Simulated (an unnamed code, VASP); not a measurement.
# One calculation of CsSc, two programs

```
CELL_PARAMETERS angstrom
5.56240 0.00000 0.00000
0.00000 3.62777 0.00000
0.00000 0.00000 11.23933
ATOMIC_POSITIONS crystal
Cs 0.75000 0.00000 0.70263
Cs 0.25000 0.00000 0.29737
Sc 0.75000 0.50000 0.03698
Sc 0.25000 0.50000 0.96302
```

Alike in both runs: functional PBE; k mesh 8 × 12 × 4; occupations gaussian, width 0.1 eV; no spin polarisation.

The unnamed code relaxed the structure, and its values are those at the end. VASP's run is a single point on that final structure, the one shown.

```csv
,VASP,unnamed code
version,VASP 6.6.1,unnamed code
potentials or method,"VASP PAW PBE potentials, release 64 (Cs_sv, Sc_sv)","scalar-relativistic, plane waves, PAW"
plane-wave cutoff (eV),520,420
valence electrons in the cell,40,40
```

```csv
,VASP,unnamed code,unnamed code less VASP
gap on the k mesh at the Fermi level (eV),none,none,-
pressure (GPa),0.0,0.0,-0.01
```

A gap of «none» marks a metal or a gap that the smearing closes.

Neither program's run includes spin-orbit coupling.

Cost of the runs:

- unnamed code: 139 s of wall time on 1 thread of an Arm Neoverse V1, started by `dft run input.yaml --threads 1 --pin off --max-ram 2560MiB --backend cpu --events-out ev --progress --plain --runs-dir out`.

Each run was timed once on a shared host, so it is rough. The unnamed code's time covers its whole relaxation, of 4 steps. The unnamed code was a development build. These times show the scale of the cost.
